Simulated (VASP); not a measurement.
# Yb (P6_3/mmc) in VASP: a series of runs, part 2 of 2

VASP 6.6.1. The steps go on from the part before.

### 3 Single point, r2SCAN (34.21 Å³/atom)

This run uses another cell than the first one, of 34.21 Å³/atom.

POSCAR reads:

```
Yb
1.0
    3.6297688481      0.0000000000      0.0000000000
   -1.8148844240      3.1434720323      0.0000000000
    0.0000000000      0.0000000000      5.9966170510
Yb
2
Direct
    0.3333333333      0.6666666667      0.2500000000
    0.6666666667      0.3333333333      0.7500000000
```

INCAR.step1 reads:

```
SYSTEM = Yb
PREC = Accurate
ENCUT = 520
ISMEAR = 0
SIGMA = 0.05
LREAL = .FALSE.
LASPH = .TRUE.
NELM = 80
NBANDS = 31
GGA = PE
ALGO = Normal
EDIFF = 1E-4
LWAVE = .TRUE.
LCHARG = .FALSE.
```

INCAR.step2 reads:

```
SYSTEM = Yb
PREC = Accurate
ENCUT = 520
EDIFF = 1E-6
ISMEAR = 0
SIGMA = 0.05
LREAL = .FALSE.
LASPH = .TRUE.
NELM = 80
ALGO = Normal
ISIF = 2
LWAVE = .FALSE.
LCHARG = .FALSE.
METAGGA = R2SCAN
LMIXTAU = .TRUE.
NBANDS = 31
ISTART = 1
```

KPOINTS reads:

```
regular mesh
0
G
  14 14 8
  0 0 0
```

Potentials or basis: VASP PAW PBE potentials, release 64 (Yb).

The run is started by

```console
$ cat potpaw_PBE.64/Yb/POTCAR > POTCAR
$ cp INCAR.step1 INCAR
$ mpirun -np 1 vasp_std > vasp.out
$ cp INCAR.step2 INCAR
$ mpirun -np 1 vasp_std > vasp.out
```

OUTCAR:

```text
SYSTEM = Yb
   PREC = Accurate
   ENCUT = 520
   EDIFF = 1E-6
   ISMEAR = 0
   LREAL = .FALSE.
   LASPH = .TRUE.
   NELM = 80
   ISIF = 2
   METAGGA = R2SCAN
   ISTART = 1

 ion  position               nearest neighbor table
   1  0.333  0.667  0.250-   2 3.66   2 3.66   2 3.66   2 3.66   2 3.66   2 3.66
   2  0.667  0.333  0.750-   1 3.66   1 3.66   1 3.66   1 3.66   1 3.66   1 3.66

  LATTYP: Found a hexagonal cell.
 ALAT       =     3.6297688481
 C/A-ratio  =     1.6520658207

  Lattice vectors:

 A1 = (   3.6297688481,   0.0000000000,   0.0000000000)
 A2 = (  -1.8148844240,   3.1434720323,   0.0000000000)
 A3 = (   0.0000000000,   0.0000000000,   5.9966170510)

Analysis of symmetry for initial positions (statically):
=====================================================================
 Subroutine PRICEL returns:
 Original cell was already a primitive cell.

 Routine SETGRP: Setting up the symmetry group for a
 hexagonal supercell.

 Subroutine GETGRP returns: Found 24 space group operations
 (whereof 12 operations were pure point group operations)
 out of a pool of 24 trial point group operations.

The static configuration has the point symmetry D_3d.
 The point group associated with its full space group is D_6h.

Analysis of symmetry for dynamics (positions and initial velocities):
=====================================================================
 Subroutine PRICEL returns:
 Original cell was already a primitive cell.

 Routine SETGRP: Setting up the symmetry group for a
 hexagonal supercell.

 Subroutine GETGRP returns: Found 24 space group operations
 (whereof 12 operations were pure point group operations)
 out of a pool of 24 trial point group operations.

The dynamic configuration has the point symmetry D_3d.
 The point group associated with its full space group is D_6h.

 Subroutine INISYM returns: Found 24 space group operations
 (whereof 12 operations are pure point group operations),
 and found     1 'primitive' translations

----------------------------------------------------------------------------------------

                                     Primitive cell

  volume of cell :      68.4219

  direct lattice vectors                    reciprocal lattice vectors
     3.629768848  0.000000000  0.000000000     0.275499637  0.159059790  0.000000000
    -1.814884424  3.143472032  0.000000000     0.000000000  0.318119579  0.000000000
     0.000000000  0.000000000  5.996617051     0.000000000  0.000000000  0.166760690

  length of vectors
     3.629768848  3.629768848  5.996617051     0.318119579  0.318119579  0.166760690

  position of ions in fractional coordinates (direct lattice)
     0.333333333  0.666666667  0.250000000
     0.666666667  0.333333333  0.750000000

  ion indices of the primitive-cell ions
   primitive index   ion index
                 1           1
                 2           2

----------------------------------------------------------------------------------------

 KPOINTS: regular mesh

Automatic generation of k-mesh.
 Grid dimensions read from file:
 generate k-points for:   14   14    8

 Generating k-lattice:

  Cartesian coordinates                     Fractional coordinates (reciprocal lattice)
     0.019678545  0.011361414  0.000000000     0.071428571  0.000000000  0.000000000
     0.000000000  0.022722827  0.000000000     0.000000000  0.071428571  0.000000000
     0.000000000  0.000000000  0.020845086     0.000000000  0.000000000  0.125000000

  Length of vectors
     0.022722827  0.022722827  0.020845086

  Shift w.r.t. Gamma in fractional coordinates (k-lattice)
     0.000000000  0.000000000  0.000000000

 Subroutine IBZKPT returns following result:
 ===========================================

 Found    120 irreducible k-points:

 Following reciprocal coordinates:
            Coordinates               Weight
  0.000000  0.000000  0.000000      1.000000
  0.071429  0.000000  0.000000      6.000000
  0.142857  0.000000  0.000000      6.000000
  0.214286  0.000000  0.000000      6.000000
  0.285714 -0.000000  0.000000      6.000000
  0.357143  0.000000  0.000000      6.000000
[... 16 lines left out ...]
  0.285714  0.285714  0.000000      6.000000
  0.357143  0.285714  0.000000      6.000000
 [... further k-points ...]
   k-points           NKPTS =    120   k-points in BZ     NKDIM =    120   number of bands    NBANDS=     31
   number of dos      NEDOS =    301   number of ions     NIONS =      2
   total plane-waves  NPLWV =  37632
   dimension x,y,z NGX =    28 NGY =   28 NGZ =   48
   dimension x,y,z NGXF=    56 NGYF=   56 NGZF=   96
   ions per type =               2
   NGX,Y,Z   is equivalent  to a cutoff of  12.82, 12.82, 13.31 a.u.
   NGXF,Y,Z  is equivalent  to a cutoff of  25.65, 25.65, 26.61 a.u.
 SYSTEM =  Yb
   PREC   = accura    normal or accurate (medium, high low for compatibility)
   ISTART =      1    job   : 0-new  1-cont  2-samecut
   ICHARG =      0    charge: 1-file 2-atom 10-const
   ISPIN  =      1    spin polarized calculation?
   LNONCOLLINEAR =      F non collinear calculations
   LSORBIT =      F    spin-orbit coupling
   LASPH  =      T    aspherical Exc in radial PAW
   ENCUT  =  520.0 eV  38.22 Ry    6.18 a.u.   6.75  6.75 11.15*2*pi/ulx,y,z
   NELM   =     80;   NELMIN=  2; NELMDL=  0     # of ELM steps
   EDIFF  = 0.1E-05   stopping-criterion for ELM
   LREAL  =      F    real-space projection
   EDIFFG = 0.1E-04   stopping-criterion for IOM
   NSW    =      0    number of steps for IOM
   IBRION =     -1    ionic relax: 0-MD 1-quasi-New 2-CG
   NFREE  =      0    steps in history (QN), initial steepest desc. (CG)
   ISIF   =      2    stress and relaxation
   ISYM   =      2    0-nonsym 1-usesym 2-fastsym
   POTIM  = 0.5000    time-step for ionic-motion
   TEBEG  =    0.0;   TEEND  =   0.0 temperature during run
   PSTRESS=    0.0 pullay stress
   NELECT =      48.0000    total number of electrons
   NUPDOWN=      -1.0000    fix difference up-down
   EMIN   =  10.00;   EMAX   =-10.00  energy-range for DOS
   EFERMI =   0.00;   METHOD = LEGACY
   ISMEAR =     0;   SIGMA  =   0.05  broadening in eV -4-tet -1-fermi 0-gaus
   EFERMI_NEDOS =   21; number of points for ismear=-14 and -15
   IALGO  =     38    algorithm
   IMIX   =      4    mixing-type and parameters
     AMIX     =   0.40;   BMIX     =  1.00
     AMIX_MAG =   1.60;   BMIX_MAG =  1.00
  volume/ion in A,a.u.               =      34.21       230.87
  Fermi-wavevector in a.u.,A,eV,Ry     =   1.454645  2.748880 28.789811  2.115991
  Thomas-Fermi vector in A             =   2.571771
   LORBIT       =      0    0 simple, 1 ext, 2 COOP (PROOUT), +10 PAW based schemes
   METAGGA = R2SCAN    functional components
   LHFCALC =     F    Hartree Fock is set to
   AEXX    =    0.0000 exact exchange contribution
   IVDW    =     0    specifies the selected vdW correction
   LEPSILON=     F    determine dielectric tensor
   LRPA    =     F    only Hartree local field effects (RPA)
 non-spin polarized calculation
 Gauss-broadening in eV      SIGMA  =   0.05
  energy-cutoff  :      520.00
  volume of cell :       68.42
 maximum number of plane-waves:      1870
 NGX is ok and might be reduce to    28

 number of electron      47.9999998 magnetization

 Free energy of the ion-electron system (eV)
  ---------------------------------------------------
  ext. energy  EPLUGINS =         0.00000000
  ---------------------------------------------------
  free energy    TOTEN  =       -71.05888993 eV

  energy without entropy =      -71.05508012  energy(sigma->0) =      -71.05698502

 E-fermi :   1.6575     XC(G=0): -10.3692

 val. band max:        1.6516485856   @ k =   0.2143   0.1429   0.0000
 cond. band min:       1.6579517417   @ k =   0.2857   0.2857   0.0000
 fundamental gap:      0.0063031561
 Fermi energy:         1.6574847860

 k-point     1 :       0.0000    0.0000    0.0000
  band No.  band energies     occupation
      1     -51.6248      2.00000
      2     -51.6037      2.00000
      3     -23.5403      2.00000
      4     -23.2036      2.00000
      5     -23.2035      2.00000
      6     -23.1537      2.00000
[... 23 lines left out ...]
     30       5.5072      0.00000
     31       6.3756      0.00000
[... 751 lines left out ...]
      1     -51.5977      2.00000
      2     -51.5960      2.00000
      3     -23.4630      2.00000
      4     -23.4066      2.00000
      5     -23.3967      2.00000
      6     -23.3300      2.00000
[... 23 lines left out ...]
     30       7.0701      0.00000
     31       7.3912      0.00000

 [... further k-points ...]

------------------------ aborting loop because EDIFF is reached ----------------------------------------

  FORCE on cell =-STRESS in cart. coord.  units (eV):
  Direction    XX          YY          ZZ          XY          YZ          ZX
  --------------------------------------------------------------------------------------
  -------------------------------------------------------------------------------------
  Total       -0.1185323     -0.1185323     -0.1506432     -0.0000000     -0.0000000      0.0000000
  in kB       -2.7755708     -2.7755708     -3.5274859     -0.0000000     -0.0000000      0.0000000
  external PRESSURE =      -3.0262092 kB  Pullay stress =       0.0000000 kB

 VOLUME and BASIS-vectors are now :
 -----------------------------------------------------------------------------
  energy-cutoff  :      520.00
  volume of cell :       68.42
      direct lattice vectors                 reciprocal lattice vectors
     3.629768848  0.000000000  0.000000000     0.275499637  0.159059790  0.000000000
    -1.814884424  3.143472032  0.000000000     0.000000000  0.318119579  0.000000000
     0.000000000  0.000000000  5.996617051     0.000000000  0.000000000  0.166760690

 POSITION                                       TOTAL-FORCE (eV/Angst)
 -----------------------------------------------------------------------------------
     -0.00000      2.09565      1.49915         0.000000     -0.000000      0.000000
      1.81488      1.04782      4.49746        -0.000000      0.000000     -0.000000
 -----------------------------------------------------------------------------------
    total drift:                               -0.000000      0.000000      0.000000

  FREE ENERGIE OF THE ION-ELECTRON SYSTEM (eV)
  ---------------------------------------------------
  free  energy   TOTEN  =       -71.0588899280 eV

  energy  without entropy=      -71.0550801200  energy(sigma->0) =      -71.05698502
```

OSZICAR.step1:

```text
N       E                     dE             d eps       ncg     rms          rms(c)
DAV:   1     0.311318996320E+03    0.31132E+03   -0.15839E+04 10814   0.101E+04
DAV:   2     0.526094531562E+02   -0.25871E+03   -0.24526E+03 10647   0.880E+02
[... 29 lines left out ...]
DAV:  32    -0.714691412991E+01   -0.15899E-01   -0.19570E-02 12022   0.509E+00    0.244E+00
DAV:  33    -0.713234246408E+01    0.14572E-01   -0.14090E-02 11035   0.419E+00    0.125E+00
DAV:  34    -0.713001768841E+01    0.23248E-02   -0.57602E-03 11559   0.387E+00    0.487E-01
DAV:  35    -0.713063083701E+01   -0.61315E-03   -0.28054E-03 11174   0.119E+00    0.796E-01
DAV:  36    -0.713235521412E+01   -0.17244E-02   -0.10095E-03 10930   0.127E+00    0.914E-01
DAV:  37    -0.713239062510E+01   -0.35411E-04   -0.80393E-04 10346   0.257E-01
   1 F= -.71323906E+01 E0= -.71304800E+01  d E =-.382130E-02
```

Wall time 18 min (1 thread of Intel Xeon 6975P-C (Granite Rapids), shared host); peak memory 0.36 GiB.

Results:

| Quantity | Value |
| --- | --- |
| Free energy | -71.0589 eV |
| Pressure | -0.3 GPa |
| Band gap on the k mesh | zero (bands 24 and 25 overlap by 0.18 eV) |

Stress tensor (GPa, compression positive):
```
-0.28  0.00  0.00
 0.00 -0.28  0.00
 0.00  0.00 -0.35
```

Levels at points of the mesh, in eV from the Fermi level:
| k point | band 21 | band 22 | band 23 | band 24 | band 25 | band 26 | band 27 | band 28 |
| --- | --- | --- | --- | --- | --- | --- | --- | --- |
| (0.00, 0.00, 0.00) | -0.32 | -0.32 | -0.31 | -0.30 | 0.33 | 3.13 | 3.20 | 3.20 |
| (0.50, 0.00, 0.00) | -0.27 | -0.27 | -0.27 | -0.27 | -0.08 | 0.25 | 1.90 | 2.74 |
| (0.00, 0.00, 0.50) | -0.29 | -0.29 | -0.29 | -0.29 | 1.70 | 1.70 | 3.20 | 3.20 |
| (0.50, 0.00, 0.50) | -0.28 | -0.28 | -0.26 | -0.26 | 0.52 | 0.52 | 1.83 | 1.83 |

Caveat: the PAW data sets were made with another functional, which shifts forces and pressure a little; spin-orbit coupling is left out, which moves the levels of the heavy elements. Spin polarisation is off, so any magnetic state and its effect on volume and gap are missing.

The gap in the log of VASP goes by the Fermi energy; the results here count the filled bands.